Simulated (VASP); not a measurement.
# TlCu3 (P6_3/mmc) in VASP: single point with PBE

Aim: the single point of TlCu3 with PBE.

Everything below comes from runs of VASP 6.6.1. Logs are shortened: lines on timing, memory, paths and dates and some standing lists are left out, and cuts for length are marked.

## (1) The cell of the first run

It takes space group P6_3/mmc (No. 194, hexagonal). Conventional cell: a = 5.702 Å, b = 5.702 Å, c = 4.326 Å, α = 90.00°, β = 90.00°, γ = 120.00°. Tl (site symmetry -6m2) has 12 Cu at 2.82 to 2.86 Å within 3.7 Å. Cu (site symmetry mm2) has 8 Cu at 2.56 to 3.14 Å and 4 Tl at 2.82 to 2.86 Å within 3.4 Å.

## (2) Single point, PBE

INCAR

```
SYSTEM = TlCu3
PREC = Accurate ; ENCUT = 520
EDIFF = 1E-7 ; ISMEAR = 0
SIGMA = 0.1 ; LREAL = .FALSE.
LASPH = .TRUE. ; NELM = 100
ALGO = Fast ; ISIF = 2
LWAVE = .FALSE. ; LCHARG = .FALSE.
GGA = PE ; NBANDS = 56
```

KPOINTS

```
Automatic mesh
0
G
  12 12 10
  0 0 0
```

POSCAR

```
TlCu3
1.0
    5.7015285749      0.0000000000      0.0000000000
   -2.8507642874      4.9376685863      0.0000000000
    0.0000000000      0.0000000000      4.3256005959
Tl Cu
2 6
Direct
    0.3333333333      0.6666666667      0.2500000000
    0.6666666667      0.3333333333      0.7500000000
    0.8502032211      0.7004064421      0.2500000000
    0.1497967789      0.8502032211      0.7500000000
    0.2995935579      0.1497967789      0.2500000000
    0.1497967789      0.2995935579      0.7500000000
    0.8502032211      0.1497967789      0.2500000000
    0.7004064421      0.8502032211      0.7500000000
```

Potentials or basis: VASP PAW PBE potentials, release 64 (Tl_d, Cu).

The run is started by

```bash
> cat potpaw_PBE.64/Tl_d/POTCAR potpaw_PBE.64/Cu/POTCAR > POTCAR
> mpirun -np 1 vasp_std > vasp.out
```

OUTCAR:

```text
SYSTEM = TlCu3
   PREC = Accurate
   ENCUT = 520
   EDIFF = 1E-7
   ISMEAR = 0
   LREAL = .FALSE.
   LASPH = .TRUE.
   NELM = 100
   ISIF = 2
   GGA = PE

 ion  position               nearest neighbor table
   1  0.333  0.667  0.250-   4 2.82   4 2.82   8 2.82   8 2.82   6 2.82   6 2.82   3 2.86   5 2.86
                             7 2.86   7 2.86   3 2.86   5 2.86   2 3.94   2 3.94   2 3.94   2 3.94
   2  0.667  0.333  0.750-   7 2.82   7 2.82   5 2.82   5 2.82   3 2.82   3 2.82   6 2.86   8 2.86
                             4 2.86   4 2.86   6 2.86   8 2.86   1 3.94   1 3.94   1 3.94   1 3.94
   3  0.850  0.700  0.250-   7 2.56   5 2.56   4 2.62   4 2.62   8 2.62   8 2.62   2 2.82   2 2.82
                             1 2.86   1 2.86
   4  0.150  0.850  0.750-   8 2.56   6 2.56   3 2.62   3 2.62   5 2.62   5 2.62   1 2.82   1 2.82
                             2 2.86   2 2.86
   5  0.300  0.150  0.250-   7 2.56   3 2.56   4 2.62   4 2.62   6 2.62   6 2.62   2 2.82   2 2.82
                             1 2.86   1 2.86
   6  0.150  0.300  0.750-   4 2.56   8 2.56   7 2.62   7 2.62   5 2.62   5 2.62   1 2.82   1 2.82
                             2 2.86   2 2.86
   7  0.850  0.150  0.250-   5 2.56   3 2.56   6 2.62   6 2.62   8 2.62   8 2.62   2 2.82   2 2.82
                             1 2.86   1 2.86
   8  0.700  0.850  0.750-   4 2.56   6 2.56   7 2.62   7 2.62   3 2.62   3 2.62   1 2.82   1 2.82
                             2 2.86   2 2.86

  LATTYP: Found a hexagonal cell.
 ALAT       =     5.7015285749
 C/A-ratio  =     0.7586738432

  Lattice vectors:

 A1 = (   5.7015285749,   0.0000000000,   0.0000000000)
 A2 = (  -2.8507642874,   4.9376685863,   0.0000000000)
 A3 = (   0.0000000000,   0.0000000000,   4.3256005959)

Analysis of symmetry for initial positions (statically):
=====================================================================
 Subroutine PRICEL returns:
 Original cell was already a primitive cell.

 Routine SETGRP: Setting up the symmetry group for a
 hexagonal supercell.

 Subroutine GETGRP returns: Found 24 space group operations
 (whereof 12 operations were pure point group operations)
 out of a pool of 24 trial point group operations.

The static configuration has the point symmetry D_3d.
 The point group associated with its full space group is D_6h.

Analysis of symmetry for dynamics (positions and initial velocities):
=====================================================================
 Subroutine PRICEL returns:
 Original cell was already a primitive cell.

 Routine SETGRP: Setting up the symmetry group for a
 hexagonal supercell.

 Subroutine GETGRP returns: Found 24 space group operations
 (whereof 12 operations were pure point group operations)
 out of a pool of 24 trial point group operations.

The dynamic configuration has the point symmetry D_3d.
 The point group associated with its full space group is D_6h.

 Subroutine INISYM returns: Found 24 space group operations
 (whereof 12 operations are pure point group operations),
 and found     1 'primitive' translations

----------------------------------------------------------------------------------------

                                     Primitive cell

  volume of cell :     121.7754

  direct lattice vectors                    reciprocal lattice vectors
     5.701528575  0.000000000  0.000000000     0.175391562  0.101262365  0.000000000
    -2.850764287  4.937668586  0.000000000     0.000000000  0.202524731  0.000000000
     0.000000000  0.000000000  4.325600596     0.000000000  0.000000000  0.231181770

  length of vectors
     5.701528575  5.701528575  4.325600596     0.202524731  0.202524731  0.231181770

  position of ions in fractional coordinates (direct lattice)
     0.333333333  0.666666667  0.250000000
     0.666666667  0.333333333  0.750000000
     0.850203221  0.700406442  0.250000000
     0.149796779  0.850203221  0.750000000
     0.299593558  0.149796779  0.250000000
     0.149796779  0.299593558  0.750000000
     0.850203221  0.149796779  0.250000000
     0.700406442  0.850203221  0.750000000

  ion indices of the primitive-cell ions
   primitive index   ion index
                 1           1
                 2           2
                 3           3
                 4           4
                 5           5
                 6           6
                 7           7
                 8           8

----------------------------------------------------------------------------------------

 KPOINTS: Automatic mesh

Automatic generation of k-mesh.
 Grid dimensions read from file:
 generate k-points for:   12   12   10

 Generating k-lattice:

  Cartesian coordinates                     Fractional coordinates (reciprocal lattice)
     0.014615963  0.008438530  0.000000000     0.083333333  0.000000000  0.000000000
     0.000000000  0.016877061  0.000000000     0.000000000  0.083333333  0.000000000
     0.000000000  0.000000000  0.023118177     0.000000000  0.000000000  0.100000000

  Length of vectors
     0.016877061  0.016877061  0.023118177

  Shift w.r.t. Gamma in fractional coordinates (k-lattice)
     0.000000000  0.000000000  0.000000000

 Subroutine IBZKPT returns following result:
 ===========================================

 Found    114 irreducible k-points:

 Following reciprocal coordinates:
            Coordinates               Weight
  0.000000  0.000000  0.000000      1.000000
  0.083333  0.000000  0.000000      6.000000
  0.166667  0.000000  0.000000      6.000000
  0.250000 -0.000000  0.000000      6.000000
  0.333333  0.000000  0.000000      6.000000
  0.416667 -0.000000  0.000000      6.000000
[... 16 lines left out ...]
  0.250000 -0.000000  0.100000     12.000000
  0.333333  0.000000  0.100000     12.000000
 [... further k-points ...]
   k-points           NKPTS =    114   k-points in BZ     NKDIM =    114   number of bands    NBANDS=     56
   number of dos      NEDOS =    301   number of ions     NIONS =      8
   total plane-waves  NPLWV =  56448
   dimension x,y,z NGX =    42 NGY =   42 NGZ =   32
   dimension x,y,z NGXF=    84 NGYF=   84 NGZF=   64
   ions per type =               2   6
   NGX,Y,Z   is equivalent  to a cutoff of  12.25, 12.25, 12.30 a.u.
   NGXF,Y,Z  is equivalent  to a cutoff of  24.49, 24.49, 24.60 a.u.
 SYSTEM =  TlCu3
   PREC   = accura    normal or accurate (medium, high low for compatibility)
   ISTART =      0    job   : 0-new  1-cont  2-samecut
   ICHARG =      2    charge: 1-file 2-atom 10-const
   ISPIN  =      1    spin polarized calculation?
   LNONCOLLINEAR =      F non collinear calculations
   LSORBIT =      F    spin-orbit coupling
   LASPH  =      T    aspherical Exc in radial PAW
   ENCUT  =  520.0 eV  38.22 Ry    6.18 a.u.  10.60 10.60  8.04*2*pi/ulx,y,z
   NELM   =    100;   NELMIN=  2; NELMDL= -5     # of ELM steps
   EDIFF  = 0.1E-06   stopping-criterion for ELM
   LREAL  =      F    real-space projection
   EDIFFG = 0.1E-05   stopping-criterion for IOM
   NSW    =      0    number of steps for IOM
   IBRION =     -1    ionic relax: 0-MD 1-quasi-New 2-CG
   NFREE  =      0    steps in history (QN), initial steepest desc. (CG)
   ISIF   =      2    stress and relaxation
   ISYM   =      2    0-nonsym 1-usesym 2-fastsym
   POTIM  = 0.5000    time-step for ionic-motion
   TEBEG  =    0.0;   TEEND  =   0.0 temperature during run
   PSTRESS=    0.0 pullay stress
   NELECT =      92.0000    total number of electrons
   NUPDOWN=      -1.0000    fix difference up-down
   EMIN   =  10.00;   EMAX   =-10.00  energy-range for DOS
   EFERMI =   0.00;   METHOD = LEGACY
   ISMEAR =     0;   SIGMA  =   0.10  broadening in eV -4-tet -1-fermi 0-gaus
   EFERMI_NEDOS =   21; number of points for ismear=-14 and -15
   IALGO  =     68    algorithm
   IMIX   =      4    mixing-type and parameters
     AMIX     =   0.40;   BMIX     =  1.00
     AMIX_MAG =   1.60;   BMIX_MAG =  1.00
  volume/ion in A,a.u.               =      15.22       102.72
  Fermi-wavevector in a.u.,A,eV,Ry     =   1.491023  2.817624 30.247769  2.223148
  Thomas-Fermi vector in A             =   2.603730
   LORBIT       =      0    0 simple, 1 ext, 2 COOP (PROOUT), +10 PAW based schemes
   GGA     = PE    functional components
   LHFCALC =     F    Hartree Fock is set to
   AEXX    =    0.0000 exact exchange contribution
   IVDW    =     0    specifies the selected vdW correction
   LEPSILON=     F    determine dielectric tensor
   LRPA    =     F    only Hartree local field effects (RPA)
 non-spin polarized calculation
 RMM-DIIS sequential band-by-band and
 Gauss-broadening in eV      SIGMA  =   0.10
  energy-cutoff  :      520.00
  volume of cell :      121.78
 maximum number of plane-waves:      3316
   NGX = 21   NGY = 21   NGZ = 17

 number of electron      91.9999946 magnetization

 Free energy of the ion-electron system (eV)
  ---------------------------------------------------
  ext. energy  EPLUGINS =         0.00000000
  ---------------------------------------------------
  free energy    TOTEN  =       -25.26468164 eV

  energy without entropy =      -25.25134432  energy(sigma->0) =      -25.25801298

 E-fermi :   7.7118     XC(G=0): -11.9724

 val. band max:        7.7042687638   @ k =   0.0833   0.0000   0.1000
 cond. band min:       7.7214778241   @ k =   0.2500   0.2500   0.2000
 fundamental gap:      0.0172090602
 Fermi energy:         7.7118049797

 k-point     1 :       0.0000    0.0000    0.0000
  band No.  band energies     occupation
      1      -4.0155      2.00000
      2      -3.9212      2.00000
      3      -3.9212      2.00000
      4      -3.9051      2.00000
      5      -3.9051      2.00000
      6      -3.8904      2.00000
[... 48 lines left out ...]
     55      13.6198      0.00000
     56      14.0512      0.00000

 k-point     2 :       0.0833    0.0000    0.0000
  band No.  band energies     occupation
      1      -4.0124      2.00000
      2      -3.9225      2.00000
      3      -3.9190      2.00000
      4      -3.9173      2.00000
      5      -3.9123      2.00000
      6      -3.8787      2.00000
[... 1291 lines left out ...]
  band No.  band energies     occupation
      1      -3.9897      2.00000
      2      -3.9476      2.00000
      3      -3.9319      2.00000
      4      -3.9098      2.00000
      5      -3.8843      2.00000
      6      -3.8604      2.00000
[... 48 lines left out ...]
     55      13.4995      0.00000
     56      14.3320      0.00000

 [... further k-points ...]

------------------------ aborting loop because EDIFF is reached ----------------------------------------

  FORCE on cell =-STRESS in cart. coord.  units (eV):
  Direction    XX          YY          ZZ          XY          YZ          ZX
  --------------------------------------------------------------------------------------
  -------------------------------------------------------------------------------------
  Total        0.1721360      0.1721360      0.2346462      0.0000000     -0.0000000      0.0000000
  in kB        2.2647622      2.2647622      3.0871983      0.0000000     -0.0000000      0.0000000
  external PRESSURE =       2.5389076 kB  Pullay stress =       0.0000000 kB

 VOLUME and BASIS-vectors are now :
 -----------------------------------------------------------------------------
  energy-cutoff  :      520.00
  volume of cell :      121.78
      direct lattice vectors                 reciprocal lattice vectors
     5.701528575  0.000000000  0.000000000     0.175391562  0.101262365  0.000000000
    -2.850764287  4.937668586  0.000000000     0.000000000  0.202524731  0.000000000
     0.000000000  0.000000000  4.325600596     0.000000000  0.000000000  0.231181770

 POSITION                                       TOTAL-FORCE (eV/Angst)
 -----------------------------------------------------------------------------------
     -0.00000      3.29178      1.08140         0.000000     -0.000000     -0.000000
      2.85076      1.64589      3.24420         0.000000     -0.000000      0.000000
      2.85076      3.45837      1.08140        -0.000000     -0.009978      0.000000
     -1.56966      4.19802      3.24420         0.008641     -0.004989     -0.000000
      1.28111      0.73965      1.08140         0.008641      0.004989     -0.000000
     -0.00000      1.47929      3.24420         0.000000      0.009978     -0.000000
      4.42042      0.73965      1.08140        -0.008641      0.004989      0.000000
      1.56966      4.19802      3.24420        -0.008641     -0.004989      0.000000
 -----------------------------------------------------------------------------------
    total drift:                               -0.000000      0.000000      0.000000

  FREE ENERGIE OF THE ION-ELECTRON SYSTEM (eV)
  ---------------------------------------------------
  free  energy   TOTEN  =       -25.2646816357 eV

  energy  without entropy=      -25.2513443154  energy(sigma->0) =      -25.25801298
```

It took 18 min on 1 thread of Intel Xeon 6975P-C, shared host; peak memory 0.66 GiB.

What came out:

| Quantity | Value |
| --- | --- |
| Free energy | -25.2647 eV |
| Pressure | 0.3 GPa |
| Largest force | 0.010 eV/Å |
| Band gap on the k mesh | zero (bands 46 and 47 overlap by 2.42 eV) |

Forces on the atoms (eV/Å):
```
Tl   0.000  0.000  0.000
Tl   0.000  0.000  0.000
Cu   0.000 -0.010  0.000
Cu   0.009 -0.005  0.000
Cu   0.009  0.005  0.000
Cu   0.000  0.010  0.000
Cu  -0.009  0.005  0.000
Cu  -0.009 -0.005  0.000
```

Stress tensor (GPa, compression positive):
```
0.23 0.00 0.00
0.00 0.23 0.00
0.00 0.00 0.31
```

Caveat: spin-orbit coupling is left out, which moves the levels of the heavy elements.
